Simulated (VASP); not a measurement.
# SmF (Fm-3m) in VASP: further runs

SmF is run at these levels: PBE; tasks: single point.

All numbers are computed with VASP 6.6.1; they aren't measurements. Logs are shortened: lines on timing, memory, paths and dates and some standing lists are left out, and cuts for length are marked.

## 1. The cell of the first run

It takes space group Fm-3m (No. 225, cubic). Conventional cell: a = 5.393 Å, b = 5.393 Å, c = 5.393 Å, α = 90.00°, β = 90.00°, γ = 90.00°. Within 3.6 Å of Sm (site symmetry m-3m) lie 6 F at 2.70 Å. F (site symmetry m-3m) has 6 Sm at 2.70 Å within 3.6 Å.

The cell was generated, and may not be a known phase.

## 2. Single point, PBE

The input, INCAR:

```
  PREC = Accurate
  ENCUT = 600
  EDIFF = 1E-6
  ISMEAR = 0
  SIGMA = 0.1
  LREAL = False
  LASPH = True
  NELM = 200
  ALGO = Normal
  ISIF = 2
  LWAVE = False
  LCHARG = True
  GGA = PE
  LELF = True
  LVHAR = True
  NBANDS = 16
  GGA_COMPAT = False
  LMAXMIX = 6
```

The input, KPOINTS:

```
regular mesh
0
Gamma
  6 6 6
```

The input, POSCAR:

```
SmF
1.0
    0.0000000000      2.6963117900      2.6963117900
    2.6963117900      0.0000000000      2.6963117900
    2.6963117900      2.6963117900      0.0000000000
Sm F
1 1
Direct
    0.0000000000      0.0000000000      0.0000000000
    0.5000000000      0.5000000000      0.5000000000
```

Potentials or basis: VASP PAW PBE potentials, release 64 (Sm_3, F), 4f in core.

Started as:

```
$ cat potpaw_PBE.64/Sm_3/POTCAR potpaw_PBE.64/F/POTCAR > POTCAR
$ mpirun -np 1 vasp_std > vasp.out
```

OUTCAR:

```text
PREC = Accurate
   ENCUT = 600
   EDIFF = 1E-6
   ISMEAR = 0
   LREAL = False
   LASPH = True
   NELM = 200
   ISIF = 2
   GGA = PE

 ion  position               nearest neighbor table
   1  0.000  0.000  0.000-   2 2.70   2 2.70   2 2.70   2 2.70   2 2.70   2 2.70
   2  0.500  0.500  0.500-   1 2.70   1 2.70   1 2.70   1 2.70   1 2.70   1 2.70

  LATTYP: Found a face centered cubic cell.
 ALAT       =     5.3926235800

  Lattice vectors:

 A1 = (   0.0000000000,   2.6963117900,   2.6963117900)
 A2 = (   2.6963117900,   0.0000000000,   2.6963117900)
 A3 = (   2.6963117900,   2.6963117900,   0.0000000000)

Analysis of symmetry for initial positions (statically):
=====================================================================
 Subroutine PRICEL returns:
 Original cell was already a primitive cell.

 Routine SETGRP: Setting up the symmetry group for a
 face centered cubic supercell.

 Subroutine GETGRP returns: Found 48 space group operations
 (whereof 48 operations were pure point group operations)
 out of a pool of 48 trial point group operations.

The static configuration has the point symmetry O_h .

Analysis of symmetry for dynamics (positions and initial velocities):
=====================================================================
 Subroutine PRICEL returns:
 Original cell was already a primitive cell.

 Routine SETGRP: Setting up the symmetry group for a
 face centered cubic supercell.

 Subroutine GETGRP returns: Found 48 space group operations
 (whereof 48 operations were pure point group operations)
 out of a pool of 48 trial point group operations.

The dynamic configuration has the point symmetry O_h .

 Subroutine INISYM returns: Found 48 space group operations
 (whereof 48 operations are pure point group operations),
 and found     1 'primitive' translations

----------------------------------------------------------------------------------------

                                     Primitive cell

  volume of cell :      39.2049

  direct lattice vectors                    reciprocal lattice vectors
     0.000000000  2.696311790  2.696311790    -0.185438495  0.185438495  0.185438495
     2.696311790  0.000000000  2.696311790     0.185438495 -0.185438495  0.185438495
     2.696311790  2.696311790  0.000000000     0.185438495  0.185438495 -0.185438495

  length of vectors
     3.813160702  3.813160702  3.813160702     0.321188895  0.321188895  0.321188895

  position of ions in fractional coordinates (direct lattice)
     0.000000000  0.000000000  0.000000000
     0.500000000  0.500000000  0.500000000

  ion indices of the primitive-cell ions
   primitive index   ion index
                 1           1
                 2           2

----------------------------------------------------------------------------------------

 KPOINTS: regular mesh

Automatic generation of k-mesh.
 Grid dimensions read from file:
 generate k-points for:    6    6    6

 Generating k-lattice:

  Cartesian coordinates                     Fractional coordinates (reciprocal lattice)
    -0.030906416  0.030906416  0.030906416     0.166666667  0.000000000  0.000000000
     0.030906416 -0.030906416  0.030906416     0.000000000  0.166666667  0.000000000
     0.030906416  0.030906416 -0.030906416     0.000000000  0.000000000  0.166666667

  Length of vectors
     0.053531482  0.053531482  0.053531482

  Shift w.r.t. Gamma in fractional coordinates (k-lattice)
     0.000000000  0.000000000  0.000000000

 Subroutine IBZKPT returns following result:
 ===========================================

 Found     16 irreducible k-points:

 Following reciprocal coordinates:
            Coordinates               Weight
  0.000000  0.000000  0.000000      1.000000
  0.166667  0.000000  0.000000      8.000000
  0.333333  0.000000  0.000000      8.000000
  0.500000  0.000000  0.000000      4.000000
  0.166667  0.166667  0.000000      6.000000
  0.333333  0.166667  0.000000     24.000000
[... 8 lines left out ...]
 -0.333333  0.333333  0.166667     24.000000
 -0.333333  0.500000  0.166667     12.000000
   k-points           NKPTS =     16   k-points in BZ     NKDIM =     16   number of bands    NBANDS=     16
   number of dos      NEDOS =    301   number of ions     NIONS =      2
   total plane-waves  NPLWV =  27000
   dimension x,y,z NGX =    30 NGY =   30 NGZ =   30
   dimension x,y,z NGXF=    60 NGYF=   60 NGZF=   60
   ions per type =               1   1
   NGX,Y,Z   is equivalent  to a cutoff of  13.08, 13.08, 13.08 a.u.
   NGXF,Y,Z  is equivalent  to a cutoff of  26.16, 26.16, 26.16 a.u.
 SYSTEM =  unknown system
   PREC   = accura    normal or accurate (medium, high low for compatibility)
   ISTART =      0    job   : 0-new  1-cont  2-samecut
   ICHARG =      2    charge: 1-file 2-atom 10-const
   ISPIN  =      1    spin polarized calculation?
   LNONCOLLINEAR =      F non collinear calculations
   LSORBIT =      F    spin-orbit coupling
   LASPH  =      T    aspherical Exc in radial PAW
   ENCUT  =  600.0 eV  44.10 Ry    6.64 a.u.   7.62  7.62  7.62*2*pi/ulx,y,z
   NELM   =    200;   NELMIN=  2; NELMDL= -5     # of ELM steps
   EDIFF  = 0.1E-05   stopping-criterion for ELM
   LREAL  =      F    real-space projection
[... 7 lines left out ...]
   TEBEG  =    0.0;   TEEND  =   0.0 temperature during run
   PSTRESS=    0.0 pullay stress
   NELECT =      18.0000    total number of electrons
   NUPDOWN=      -1.0000    fix difference up-down
   EMIN   =  10.00;   EMAX   =-10.00  energy-range for DOS
   EFERMI =   0.00;   METHOD = LEGACY
   ISMEAR =     0;   SIGMA  =   0.10  broadening in eV -4-tet -1-fermi 0-gaus
   EFERMI_NEDOS =   21; number of points for ismear=-14 and -15
   IALGO  =     38    algorithm
   IMIX   =      4    mixing-type and parameters
     AMIX     =   0.40;   BMIX     =  1.00
     AMIX_MAG =   1.60;   BMIX_MAG =  1.00
  volume/ion in A,a.u.               =      19.60       132.28
  Fermi-wavevector in a.u.,A,eV,Ry     =   1.262948  2.386626 21.701813  1.595038
  Thomas-Fermi vector in A             =   2.396330
   LORBIT       =      0    0 simple, 1 ext, 2 COOP (PROOUT), +10 PAW based schemes
   GGA     = PE    functional components
   LHFCALC =     F    Hartree Fock is set to
   AEXX    =    0.0000 exact exchange contribution
   IVDW    =     0    specifies the selected vdW correction
   LEPSILON=     F    determine dielectric tensor
   LRPA    =     F    only Hartree local field effects (RPA)
 non-spin polarized calculation
 Gauss-broadening in eV      SIGMA  =   0.10
  energy-cutoff  :      600.00
  volume of cell :       39.20
 maximum number of plane-waves:      1363
   NGX = 15   NGY = 15   NGZ = 15

 number of electron      17.9999991 magnetization

 Free energy of the ion-electron system (eV)
  ---------------------------------------------------
  ext. energy  EPLUGINS =         0.00000000
  ---------------------------------------------------
  free energy    TOTEN  =       -10.63060145 eV

  energy without entropy =      -10.61846989  energy(sigma->0) =      -10.62453567

 E-fermi :   4.4314     XC(G=0): -10.2361

 val. band max:        4.3718311785   @ k =  -0.3333   0.1667   0.0000
 cond. band min:       4.5149551501   @ k =  -0.1667   0.1667   0.0000
 fundamental gap:      0.1431239716
 Fermi energy:         4.4314247408

 k-point     1 :       0.0000    0.0000    0.0000
  band No.  band energies     occupation
      1     -37.6526      2.00000
      2     -21.1088      2.00000
      3     -16.7754      2.00000
      4     -16.7754      2.00000
      5     -16.7754      2.00000
      6      -2.4828      2.00000
[... 8 lines left out ...]
     15      11.8337      0.00000
     16      20.2291      0.00000

 k-point     2 :       0.1667    0.0000    0.0000
  band No.  band energies     occupation
      1     -37.6392      2.00000
      2     -21.1588      2.00000
      3     -16.8160      2.00000
      4     -16.7903      2.00000
      5     -16.7903      2.00000
      6      -2.8185      2.00000
[... 8 lines left out ...]
     15      13.1727      0.00000
     16      19.1978      0.00000

 k-point     3 :       0.3333    0.0000    0.0000
  band No.  band energies     occupation
      1     -37.6122      2.00000
      2     -21.2595      2.00000
      3     -16.8936      2.00000
      4     -16.8197      2.00000
      5     -16.8197      2.00000
      6      -3.3413      2.00000
[... 8 lines left out ...]
     15      13.8804      0.00000
     16      16.6320      0.00000

 k-point     4 :       0.5000    0.0000    0.0000
  band No.  band energies     occupation
      1     -37.5986      2.00000
      2     -21.3101      2.00000
      3     -16.9307      2.00000
      4     -16.8342      2.00000
      5     -16.8342      2.00000
      6      -3.5630      2.00000
[... 8 lines left out ...]
     15      11.9537      0.00000
     16      14.6581      0.00000

 k-point     5 :       0.1667    0.1667    0.0000
  band No.  band energies     occupation
      1     -37.6348      2.00000
      2     -21.1588      2.00000
      3     -16.8298      2.00000
      4     -16.8298      2.00000
      5     -16.8003      2.00000
      6      -3.0111      2.00000
[... 8 lines left out ...]
     15      13.6312      0.00000
     16      19.4253      0.00000

 k-point     6 :       0.3333    0.1667    0.0000
  band No.  band energies     occupation
      1     -37.6126      2.00000
      2     -21.2098      2.00000
      3     -16.9131      2.00000
      4     -16.8715      2.00000
      5     -16.8684      2.00000
      6      -3.2145      2.00000
[... 8 lines left out ...]
     15      14.6568      0.00000
     16      16.2201      0.00000
[... 115 lines left out ...]
 k-point    13 :       0.5000    0.5000    0.0000
  band No.  band energies     occupation
      1     -37.5825      2.00000
      2     -21.1061      2.00000
      3     -17.3293      2.00000
      4     -16.9908      2.00000
      5     -16.9908      2.00000
      6      -2.6937      2.00000
[... 8 lines left out ...]
     15      11.7255      0.00000
     16      14.0806      0.00000

 k-point    14 :       0.5000    0.3333    0.1667
  band No.  band energies     occupation
      1     -37.5950      2.00000
      2     -21.2095      2.00000
      3     -17.0310      2.00000
      4     -17.0167      2.00000
      5     -16.8535      2.00000
      6      -3.1469      2.00000
[... 8 lines left out ...]
     15      12.5040      0.00000
     16      14.7299      0.00000

 k-point    15 :      -0.3333    0.3333    0.1667
  band No.  band energies     occupation
      1     -37.5862      2.00000
      2     -21.2083      2.00000
      3     -17.0979      2.00000
      4     -17.0835      2.00000
      5     -16.8439      2.00000
      6      -3.1429      2.00000
[... 8 lines left out ...]
     15      11.5924      0.00000
     16      13.8882      0.00000

 k-point    16 :      -0.3333    0.5000    0.1667
  band No.  band energies     occupation
      1     -37.5822      2.00000
      2     -21.1563      2.00000
      3     -17.2469      2.00000
      4     -17.0778      2.00000
      5     -16.8769      2.00000
      6      -2.9341      2.00000
[... 8 lines left out ...]
     15      11.2825      0.00000
     16      13.3196      0.00000

------------------------ aborting loop because EDIFF is reached ----------------------------------------

  FORCE on cell =-STRESS in cart. coord.  units (eV):
  Direction    XX          YY          ZZ          XY          YZ          ZX
  --------------------------------------------------------------------------------------
  -------------------------------------------------------------------------------------
  Total       -0.9601317     -0.9601317     -0.9601317     -0.0000000      0.0000000      0.0000000
  in kB      -39.2374753    -39.2374753    -39.2374753     -0.0000000      0.0000000      0.0000000
  external PRESSURE =     -39.2374753 kB  Pullay stress =       0.0000000 kB

 VOLUME and BASIS-vectors are now :
 -----------------------------------------------------------------------------
  energy-cutoff  :      600.00
  volume of cell :       39.20
      direct lattice vectors                 reciprocal lattice vectors
     0.000000000  2.696311790  2.696311790    -0.185438495  0.185438495  0.185438495
     2.696311790  0.000000000  2.696311790     0.185438495 -0.185438495  0.185438495
     2.696311790  2.696311790  0.000000000     0.185438495  0.185438495 -0.185438495

 POSITION                                       TOTAL-FORCE (eV/Angst)
 -----------------------------------------------------------------------------------
      0.00000      0.00000      0.00000         0.000000     -0.000000      0.000000
      2.69631      2.69631      2.69631        -0.000000      0.000000     -0.000000
 -----------------------------------------------------------------------------------
    total drift:                                0.000000      0.000000      0.000000

  FREE ENERGIE OF THE ION-ELECTRON SYSTEM (eV)
  ---------------------------------------------------
  free  energy   TOTEN  =       -10.6306014515 eV

  energy  without entropy=      -10.6184698895  energy(sigma->0) =      -10.62453567
```

Run time: 11 s. Hardware: 1 thread of Intel Xeon Platinum 8259CL at 2.50GHz (Skylake/Cascade Lake), shared host; peak memory 0.17 GiB.

What came out:

```
Free energy            : -10.6306 eV
Pressure               : -3.9 GPa
Band gap on the k mesh : zero (bands 9 and 10 overlap by 0.31 eV)
```

Caveat: the cell stands under tension; spin-orbit coupling is left out, which moves the levels of the heavy elements; the 4f electrons are frozen in the core, so they carry no moment and show no levels; the run has no spin polarisation. Spin polarisation is off, so any magnetic state and its effect on volume and gap are missing.

## 3. Single point, PBE

This run uses another cell than the first one, of 17.83 Å³/atom.

The input, INCAR:

```
PREC = Accurate ; ENCUT = 600
EDIFF = 1E-6 ; ISMEAR = 0
SIGMA = 0.1 ; LREAL = F
LASPH = T ; NELM = 200
ALGO = Normal ; ISIF = 2
LWAVE = F ; LCHARG = F
GGA = PE ; NBANDS = 16
GGA_COMPAT = F ; LMAXMIX = 6
```

The input, KPOINTS:

```
regular mesh
0
Gamma
  18 18 18
```

The input, POSCAR:

```
SmF
1.0
    0.0000000000      2.6124794434      2.6124794434
    2.6124794434      0.0000000000      2.6124794434
    2.6124794434      2.6124794434      0.0000000000
Sm F
1 1
Direct
    0.0000000000      0.0000000000      0.0000000000
    0.5000000000      0.5000000000      0.5000000000
```

Potentials or basis: VASP PAW PBE potentials, release 64 (Sm_3, F), 4f in core.

Started as:

```
$ cat potpaw_PBE.64/Sm_3/POTCAR potpaw_PBE.64/F/POTCAR > POTCAR
$ mpirun -np 1 vasp_std > vasp.out
```

Run time: 1.7 min. Hardware: 1 thread of Intel Xeon Platinum 8259CL at 2.50GHz (Skylake/Cascade Lake), shared host; peak memory 0.28 GiB.

The run converged. Its results:

```
Free energy            : -10.6925 eV
Pressure               : 0.0 GPa
Band gap on the k mesh : zero (bands 9 and 10 overlap by 1.08 eV)
```

Levels at points of the mesh, in eV from the Fermi level:
```tsv
k point	band 5	band 6	band 7	band 8	band 9	band 10	band 11	band 12	band 13	band 14
(0.00, 0.00, 0.00)	-21.00	-7.42	-7.42	-7.42	-2.36	0.57	0.57	0.57	2.57	2.57
(0.50, 0.00, 0.00)	-21.08	-8.62	-8.11	-8.11	-0.29	2.44	2.44	3.17	5.33	5.33
(0.50, 0.50, 0.00)	-21.31	-7.53	-7.43	-7.43	-2.13	0.93	4.25	4.26	5.05	5.05
```

Caveat: spin-orbit coupling is left out, which moves the levels of the heavy elements; the 4f electrons are frozen in the core, so they carry no moment and show no levels; the run has no spin polarisation.

The gap in the log of VASP goes by the Fermi energy; the results here count the filled bands.